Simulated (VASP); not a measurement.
# Si in VASP: notebook, part 2 of 2

VASP 6.6.1.

## (3) Single point, r2SCAN

This run uses another cell than the first one, of 20.01 Å³/atom.

POSCAR reads:

```
Si
1.0
    3.8106171709      0.0000000000      0.0000000000
   -1.9053085855      3.3000912741      0.0000000000
    1.9053085855     -1.1000304247      3.1818801659
Si
2
Direct
    0.0000000000      0.0000000000      0.0000000000
    0.7500000000      0.2500000000      0.7500000000
```

INCAR.step1 reads:

```
SYSTEM = Si
PREC = Accurate
ENCUT = 520
ISMEAR = 0
SIGMA = 0.02
LREAL = .FALSE.
LASPH = .TRUE.
NELM = 100
NBANDS = 11
ISYM = 0
GGA = PE
ALGO = Normal
EDIFF = 1E-4
LWAVE = .TRUE.
LCHARG = .FALSE.
```

INCAR.step2 reads:

```
SYSTEM = Si
PREC = Accurate
ENCUT = 520
EDIFF = 1E-7
ISMEAR = 0
SIGMA = 0.02
LREAL = .FALSE.
LASPH = .TRUE.
NELM = 100
ALGO = Normal
ISIF = 2
LWAVE = .FALSE.
LCHARG = .TRUE.
METAGGA = R2SCAN
LMIXTAU = .TRUE.
LELF = .TRUE.
LVHAR = .TRUE.
NBANDS = 11
ISYM = 0
ISTART = 1
```

KPOINTS reads:

```
regular mesh
0
G
  9 9 8
  0 0 0
```

Potentials or basis: VASP PAW PBE potentials, release 64 (Si).

Run with:

```bash
cat potpaw_PBE.64/Si/POTCAR > POTCAR
cp INCAR.step1 INCAR
mpirun -np 1 vasp_std > vasp.out
cp INCAR.step2 INCAR
mpirun -np 1 vasp_std > vasp.out
```

OUTCAR:

```text
SYSTEM = Si
   PREC = Accurate
   ENCUT = 520
   EDIFF = 1E-7
   ISMEAR = 0
   LREAL = .FALSE.
   LASPH = .TRUE.
   NELM = 100
   ISIF = 2
   METAGGA = R2SCAN
   ISYM = 0
   ISTART = 1

 ion  position               nearest neighbor table
   1  0.000  0.000  0.000-   2 2.34   2 2.34   2 2.34   2 2.39
   2  0.750  0.250  0.750-   1 2.34   1 2.34   1 2.34   1 2.39

IMPORTANT INFORMATION: All symmetrisations will be switched off!
NOSYMM: (Re-)initialisation of all symmetry stuff for point group C_1.

----------------------------------------------------------------------------------------

                                     Primitive cell

  volume of cell :      40.0134

  direct lattice vectors                    reciprocal lattice vectors
     3.810617171  0.000000000  0.000000000     0.262424682  0.151510961 -0.104759864
    -1.905308586  3.300091274  0.000000000     0.000000000  0.303021922  0.104759864
     1.905308586 -1.100030425  3.181880166     0.000000000  0.000000000  0.314279592

  length of vectors
     3.810617171  3.810617171  3.868414292     0.320619579  0.320619579  0.314279592

  position of ions in fractional coordinates (direct lattice)
     0.000000000  0.000000000  0.000000000
     0.750000000  0.250000000  0.750000000

  ion indices of the primitive-cell ions
   primitive index   ion index
                 1           1
                 2           2

----------------------------------------------------------------------------------------

 KPOINTS: regular mesh

Automatic generation of k-mesh.
 Grid dimensions read from file:
 generate k-points for:    9    9    8

 Generating k-lattice:

  Cartesian coordinates                     Fractional coordinates (reciprocal lattice)
     0.029158298  0.016834551 -0.011639985     0.111111111  0.000000000 -0.000000000
     0.000000000  0.033669102  0.011639985     0.000000000  0.111111111  0.000000000
     0.000000000  0.000000000  0.039284949     0.000000000  0.000000000  0.125000000

  Length of vectors
     0.035624398  0.035624398  0.039284949

  Shift w.r.t. Gamma in fractional coordinates (k-lattice)
     0.000000000  0.000000000  0.000000000

 -----------------------------------------------------------------------------
|                                                                             |
|           W    W    AA    RRRRR   N    N  II  N    N   GGGG   !!!           |
|           W    W   A  A   R    R  NN   N  II  NN   N  G    G  !!!           |
|           W    W  A    A  R    R  N N  N  II  N N  N  G       !!!           |
|           W WW W  AAAAAA  RRRRR   N  N N  II  N  N N  G  GGG   !            |
|           WW  WW  A    A  R   R   N   NN  II  N   NN  G    G                |
|           W    W  A    A  R    R  N    N  II  N    N   GGGG   !!!           |
|                                                                             |
|     Your reciprocal lattice and k-lattice belong to different lattice       |
|     classes:                                                                |
|                                                                             |
|        The reciprocal lattice is rhombohedral (trigonal),                   |
|        whereas your k-lattice is base-centered monoclinic.                  |
|                                                                             |
|     Results are often still useful ...                                      |
|                                                                             |
 -----------------------------------------------------------------------------
[... 40 lines left out ...]
   dimension x,y,z NGXF=    56 NGYF=   56 NGZF=   60
   ions per type =               2
   NGX,Y,Z   is equivalent  to a cutoff of  12.22, 12.22, 12.89 a.u.
   NGXF,Y,Z  is equivalent  to a cutoff of  24.43, 24.43, 25.79 a.u.
 SYSTEM =  Si
   PREC   = accura    normal or accurate (medium, high low for compatibility)
   ISTART =      1    job   : 0-new  1-cont  2-samecut
   ICHARG =      0    charge: 1-file 2-atom 10-const
   ISPIN  =      1    spin polarized calculation?
   LNONCOLLINEAR =      F non collinear calculations
   LSORBIT =      F    spin-orbit coupling
   LASPH  =      T    aspherical Exc in radial PAW
   ENCUT  =  520.0 eV  38.22 Ry    6.18 a.u.   7.09  7.09  7.19*2*pi/ulx,y,z
   NELM   =    100;   NELMIN=  2; NELMDL=  0     # of ELM steps
   EDIFF  = 0.1E-06   stopping-criterion for ELM
   LREAL  =      F    real-space projection
   EDIFFG = 0.1E-05   stopping-criterion for IOM
   NSW    =      0    number of steps for IOM
   IBRION =     -1    ionic relax: 0-MD 1-quasi-New 2-CG
   NFREE  =      0    steps in history (QN), initial steepest desc. (CG)
   ISIF   =      2    stress and relaxation
   ISYM   =      0    0-nonsym 1-usesym 2-fastsym
   POTIM  = 0.5000    time-step for ionic-motion
   TEBEG  =    0.0;   TEEND  =   0.0 temperature during run
   PSTRESS=    0.0 pullay stress
   NELECT =       8.0000    total number of electrons
   NUPDOWN=      -1.0000    fix difference up-down
   EMIN   =  10.00;   EMAX   =-10.00  energy-range for DOS
   EFERMI =   0.00;   METHOD = LEGACY
   ISMEAR =     0;   SIGMA  =   0.02  broadening in eV -4-tet -1-fermi 0-gaus
   EFERMI_NEDOS =   21; number of points for ismear=-14 and -15
   IALGO  =     38    algorithm
   IMIX   =      4    mixing-type and parameters
     AMIX     =   0.40;   BMIX     =  1.00
     AMIX_MAG =   1.60;   BMIX_MAG =  1.00
  volume/ion in A,a.u.               =      20.01       135.01
  Fermi-wavevector in a.u.,A,eV,Ry     =   0.957274  1.808986 12.468030  0.916374
  Thomas-Fermi vector in A             =   2.086278
   LORBIT       =      0    0 simple, 1 ext, 2 COOP (PROOUT), +10 PAW based schemes
   METAGGA = R2SCAN    functional components
   LHFCALC =     F    Hartree Fock is set to
   AEXX    =    0.0000 exact exchange contribution
   IVDW    =     0    specifies the selected vdW correction
   LEPSILON=     F    determine dielectric tensor
   LRPA    =     F    only Hartree local field effects (RPA)
 non-spin polarized calculation
 Gauss-broadening in eV      SIGMA  =   0.02
  energy-cutoff  :      520.00
  volume of cell :       40.01
 maximum number of plane-waves:      1091
   NGX = 15   NGY = 15   NGZ = 15

 number of electron       8.0000000 magnetization

 Free energy of the ion-electron system (eV)
  ---------------------------------------------------
  ext. energy  EPLUGINS =         0.00000000
  ---------------------------------------------------
  free energy    TOTEN  =       -17.53977384 eV

  energy without entropy =      -17.53977384  energy(sigma->0) =      -17.53977384

 E-fermi :   5.8932     XC(G=0):  -9.8577

 val. band max:        5.7662513491   @ k =   0.0000   0.0000   0.0000
 cond. band min:       6.5141208436   @ k =  -0.4444   0.4444   0.0000
 fundamental gap:      0.7478694945
 Fermi energy:         5.8931690394

 k-point     1 :       0.0000    0.0000    0.0000
  band No.  band energies     occupation
      1      -6.7877      2.00000
      2       5.7026      2.00000
      3       5.7661      2.00000
      4       5.7663      2.00000
      5       8.2202      0.00000
      6       8.6221      0.00000
      7       8.6222      0.00000
      8       9.7964      0.00000
      9      13.8765      0.00000
     10      13.8766      0.00000
     11      14.4615      0.00000
[... 309 lines left out ...]
 k-point    24 :       0.0000    0.3333   -0.0000
  band No.  band energies     occupation
      1      -5.3146      2.00000
      2       0.2136      2.00000
      3       4.6460      2.00000
      4       4.6537      2.00000
      5       7.7828      0.00000
      6       9.3637      0.00000
      7       9.6297      0.00000
      8      13.9628      0.00000
      9      14.3140      0.00000
     10      14.3320      0.00000
     11      15.6565      0.00000

 [... further k-points ...]

------------------------ aborting loop because EDIFF is reached ----------------------------------------

  FORCE on cell =-STRESS in cart. coord.  units (eV):
  Direction    XX          YY          ZZ          XY          YZ          ZX
  --------------------------------------------------------------------------------------
  -------------------------------------------------------------------------------------
  Total        0.5567041      0.5573307     -0.6428647      0.0005426     -0.0027100      0.0046938
  in kB       22.2910185     22.3161081    -25.7409799      0.0217264     -0.1085093      0.1879445
  external PRESSURE =       6.2887156 kB  Pullay stress =       0.0000000 kB

 VOLUME and BASIS-vectors are now :
 -----------------------------------------------------------------------------
  energy-cutoff  :      520.00
  volume of cell :       40.01
      direct lattice vectors                 reciprocal lattice vectors
     3.810617171  0.000000000  0.000000000     0.262424682  0.151510961 -0.104759864
    -1.905308586  3.300091274  0.000000000     0.000000000  0.303021922  0.104759864
     1.905308586 -1.100030425  3.181880166     0.000000000  0.000000000  0.314279592

 POSITION                                       TOTAL-FORCE (eV/Angst)
 -----------------------------------------------------------------------------------
      0.00000      0.00000      0.00000         0.000277     -0.000160      0.233444
      3.81062      0.00000      2.38641        -0.000277      0.000160     -0.233444
 -----------------------------------------------------------------------------------
    total drift:                               -0.000000      0.000000      0.000000

  FREE ENERGIE OF THE ION-ELECTRON SYSTEM (eV)
  ---------------------------------------------------
  free  energy   TOTEN  =       -17.5397738360 eV

  energy  without entropy=      -17.5397738360  energy(sigma->0) =      -17.53977384
```

Run time: 4.8 min. Hardware: 1 thread of Intel Xeon Platinum 8488C (Sapphire Rapids), shared host; peak memory 0.24 GiB.

Results:

* Free energy: -17.5398 eV
* Pressure: 0.6 GPa
* Largest force: 0.233 eV/Å
* Band gap on the k mesh: 0.75 eV (least direct gap 2.45 eV)

Forces on the atoms (eV/Å):
```
Si   0.000  0.000  0.233
Si   0.000  0.000 -0.233
```

Levels at points of the mesh, in eV from the valence-band top:
```csv
k point,band 2,band 3,band 4,band 5,band 6,band 7
"(0.00, 0.00, 0.00)",-0.06,0.00,0.00,2.45,2.86,2.86
"(0.00, 0.00, 0.50)",-7.25,-1.18,-1.18,2.10,3.64,3.64
```

Caveat: the PAW data sets were made with another functional, which shifts forces and pressure a little. A k mesh can miss the band edges.

## (4) Single point, r2SCAN

POSCAR reads:

```
Si
1.0
    3.8106171527      0.0000000106      0.0003728458
   -1.9053085672      3.3000912636     -0.0003728458
    1.9056199010     -1.1002101628      3.1573977915
Si
2
Direct
   -0.0006569055      0.0006569055      0.0019694769
    0.7506569055      0.2493430945      0.7480305231
```

INCAR.step1 reads:

```
SYSTEM = Si
  PREC = Accurate
  ENCUT = 550
  ISMEAR = 0
  SIGMA = 0.02
  LREAL = .False.
  LASPH = .True.
  NELM = 120
  NBANDS = 11
  GGA = PE
  ALGO = Normal
  EDIFF = 1E-5
  LWAVE = .True.
  LCHARG = .False.
  GGA_COMPAT = .False.
```

INCAR.step2 reads:

```
SYSTEM = Si
  PREC = Accurate
  ENCUT = 550
  EDIFF = 1E-6
  ISMEAR = 0
  SIGMA = 0.02
  LREAL = .False.
  LASPH = .True.
  NELM = 120
  ALGO = Normal
  ISIF = 2
  LWAVE = .False.
  LCHARG = .True.
  METAGGA = R2SCAN
  LMIXTAU = .True.
  LELF = .True.
  LVHAR = .True.
  NBANDS = 11
  ISTART = 1
  GGA_COMPAT = .False.
```

KPOINTS reads:

```
regular mesh
0
Gamma
  9 9 8
  0 0 0
```

Run with:

```bash
cat potpaw_PBE.64/Si/POTCAR > POTCAR
cp INCAR.step1 INCAR
mpirun -np 1 vasp_std > vasp.out
cp INCAR.step2 INCAR
mpirun -np 1 vasp_std > vasp.out
```

Run time: 4.9 min. Hardware: 1 thread of Intel Xeon (Emerald Rapids), shared host; peak memory 0.21 GiB.

Results (log left out):

* Free energy: -17.5438 eV
* Pressure: 1.4 GPa
* Largest force: 0.010 eV/Å
* Band gap on the k mesh: 0.71 eV (least direct gap 2.58 eV)

Forces on the atoms (eV/Å):
```
Si  -0.001  0.001 -0.010
Si   0.001 -0.001  0.010
```

Stress tensor (GPa, compression positive):
```
 2.15  0.01  0.01
 0.01  2.16  0.00
 0.01  0.00 -0.25
```

Levels at points of the mesh, in eV from the valence-band top:
```tsv
k point	band 1	band 2	band 3	band 4	band 5	band 6	band 7	band 8	band 9
(0.00, 0.00, 0.00)	-12.64	-0.15	0.00	0.00	2.58	2.77	2.77	4.07	8.08
(0.00, 0.00, 0.50)	-10.24	-7.39	-1.24	-1.24	2.03	3.60	3.60	8.42	11.06
```

Caveat: the PAW data sets were made with another functional, which shifts forces and pressure a little. A k mesh can miss the band edges.

## (5) Overview

| cell | cutoff (eV) | gap on the mesh (eV) | pressure (GPa) | largest force (eV/Å) |
| --- | --- | --- | --- | --- |
| a = 3.811, b = 3.811, c = 3.849 Å, angles 119.7, 60.3, 120.0°, 2 atoms, atomic positions A | 520 | 0.71 | 1.4 | 0.01 |
| a = 3.811, b = 3.811, c = 3.868 Å, angles 119.5, 60.5, 120.0°, 2 atoms, atomic positions B | 520 | 0.75 | 0.6 | 0.23 |
| a = 3.811, b = 3.811, c = 3.849 Å, angles 119.7, 60.3, 120.0°, 2 atoms, atomic positions A | 550 | 0.71 | 1.4 | 0.01 |

Alike in all rows: task single point; level r2SCAN; potentials or basis VASP PAW PBE potentials, release 64 (Si); no spin polarisation; k mesh 9 × 9 × 8; smearing gaussian 0.02 eV.

Caveats: the PAW data sets were made with another functional, which shifts forces and pressure a little.

Absolute energies hang on the potentials; compare differences alone.
